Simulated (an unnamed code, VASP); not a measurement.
Two plane-wave programs on Ta5Si

```
Ta Si
1.0
    -3.18717    3.18717    2.63465
     3.18717   -3.18717    2.63465
     3.18717    3.18717   -2.63465
Ta Si
5 1
Direct
  0.50000 0.50000 0.00000
  0.91070 0.41070 0.82140
  0.41070 0.58930 0.50000
  0.58930 0.08930 0.17860
  0.08930 0.91070 0.50000
  0.00000 0.00000 0.00000
```

Change from the starting cell: built by hand: Ta-substituted CuAl2 type, alternating Si/Ta chains (I422, No. 97).

Alike in both runs: functional PBE; k mesh 8 × 8 × 8; occupations gaussian, width 0.1 eV; no spin polarisation.

The unnamed code relaxed the structure, and its values are those at the end. VASP's run is a single point on that final structure, the one shown.

|  | VASP | unnamed code |
| --- | --- | --- |
| version | VASP 6.6.1 | unnamed code |
| potentials or method | VASP PAW PBE potentials, release 64 (Ta_pv, Si) | scalar-relativistic, plane waves, PAW |
| plane-wave cutoff (eV) | 520 | 420 |
| valence electrons in the cell | 59 | 69 |

```tsv
	VASP	unnamed code	unnamed code less VASP
gap on the k mesh at the Fermi level (eV)	none	none	-
pressure (GPa)	0.1	0.0	-0.12
```

A gap of «none» marks a metal or a gap that the smearing closes. VASP's potentials hold 59 valence electrons a cell and the unnamed code's 69, so a difference there can come from the potentials and not from the codes.

Neither program's run includes spin-orbit coupling.

Run times:

- unnamed code: 79 s of wall time on 1 thread of an Intel Xeon Platinum 8488C (Sapphire Rapids), started by `dft run input.yaml --threads 1 --pin off --max-ram 2560MiB --backend cpu --events-out ev --progress --plain --runs-dir out`.

Each run was timed once on a host shared with other jobs, which can slow it. The unnamed code's time covers its whole relaxation, of 5 steps. The unnamed code was a development build. These times show the scale of the cost.
